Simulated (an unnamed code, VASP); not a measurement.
GaN in VASP and in the unnamed code

Contents of INCAR:

```
ALGO     = Normal         # electronic algorithm
EDIFF    = 1E-6           # SCF threshold, eV
ENCUT    = 520            # plane-wave cutoff, eV
GGA      = PE             # functional
ISIF     = 2              # what is computed and relaxed
ISMEAR   = 0              # smearing method
LASPH    = T              # aspherical terms in the spheres
LCHARG   = F              # write CHGCAR
LREAL    = F              # projectors in reciprocal space
LWAVE    = F              # write WAVECAR
NBANDS   = 26             # bands
NELM     = 80             # most SCF steps
PREC     = Accurate       # precision mode
SIGMA    = 0.05           # smearing width, eV
```

The input KPOINTS:

```
k-points
0
Gamma
  12 12 6
```

The input POSCAR:

```
GaN
1.0
    3.1799996605      0.0000000000      0.0000000000
   -1.5899998303      2.7539604900      0.0000000000
    0.0000000000      0.0000000000      5.1660000000
Ga N
2 2
Direct
    0.3167500204      0.6666666667      0.0000000000
    0.6500833537      0.3333333333      0.5000000000
    0.4158805120      0.6666666667      0.3750000000
    0.7492138453      0.3333333333      0.8750000000
```

Input for the unnamed code:

```yaml
crystal:
  lattice:
    - [3.1799996605, 0.0, 0.0]
    - [-1.5899998303, 2.75396049, 0.0]
    - [0.0, 0.0, 5.166]
  atoms:
    - { symbol: Ga, position: [0.3167500204, 0.6666666667, 0.0] }
    - { symbol: Ga, position: [0.6500833537, 0.3333333333, 0.5] }
    - { symbol: "N", position: [0.415880512, 0.6666666667, 0.375] }
    - { symbol: "N", position: [0.7492138453, 0.3333333333, 0.875] }
basis:
  ecutwfc: 420
kpoints:
  mp_grid: { grid: [12, 12, 6] }
hamiltonian:
  xc: pbe
scf:
  occupations: { method: gaussian, width: 0.05 }
output:
  forces: true
  stress: true
  eigenvalues: true
  write_density: true
  write_potential: true
  elf: true
  volumetric_format: npy
```

Change from the starting cell: mode 7 (547.4 1/cm) frozen in, largest displacement +0.263 Å.

Alike in both runs: task single point; functional PBE; k mesh 12 × 12 × 6; occupations gaussian, width 0.05 eV; no spin polarisation.

```csv
,VASP,unnamed code
version,VASP 6.6.1,unnamed code
potentials or method,"VASP PAW PBE potentials, release 64 (Ga_d, N), cutoff 520 eV","scalar-relativistic, plane waves, PAW"
valence electrons in the cell,36,36
```

VASP gave:

```
gap on the k mesh at the Fermi level (eV)                     : 1.69
least direct gap on the mesh (eV)                             : 1.69
pressure (GPa)                                                : 17.9
traceless stress, the component that is largest in VASP (GPa) : 15.57
rms of the force components (eV/Å)                            : 3.119
```

**Question.** What did the unnamed code give for the same quantities?

**Answer.** gap on the k mesh at the Fermi level (eV): 1.68; least direct gap on the mesh (eV): 1.68; pressure (GPa): 18.3; traceless stress, the component that is largest in VASP (GPa): 16.03; rms of the force components (eV/Å): 3.193.

Atom by atom the forces differ by 0.074 eV/Å (rms over components).

Run times:

- unnamed code: 11 s of wall time on 2 threads of an Arm Neoverse V2, started by `dft run input.yaml --threads 2 --pin off --max-ram 5120MiB --backend cpu --events-out ev --progress --plain --runs-dir out`.

Each time is that of a single run on a shared host, so it is rough. A run may also have computed things that aren't shown. The unnamed code was a development build.
